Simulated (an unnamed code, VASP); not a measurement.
## P in VASP and in the unnamed code

```
P
1.0
     3.29616    0.00000    0.00000
    -1.64808    2.85456    0.00000
     0.00000    0.00000    3.22074
P
2
Cartesian
  0.0000 1.9030 0.8052
  1.6481 0.9515 2.4156
```

Alike in both runs: functional PBE; k mesh 21 × 21 × 18; occupations gaussian, width 0.1 eV; no spin polarisation.

The unnamed code relaxed the structure, and its values are those at the end. VASP's run is a single point on that final structure, the one shown.

|  | VASP | unnamed code |
| --- | --- | --- |
| version | VASP 6.6.1 | unnamed code |
| potentials or method | VASP PAW PBE potentials, release 64 (P) | scalar-relativistic, plane waves, PAW |
| plane-wave cutoff (eV) | 520 | 420 |
| valence electrons in the cell | 10 | 10 |

```csv
,VASP,unnamed code,unnamed code less VASP
gap on the k mesh at the Fermi level (eV),none,none,-
pressure (GPa),-0.2,0.0,+0.21
```

A gap of «none» marks a metal or a gap that the smearing closes.
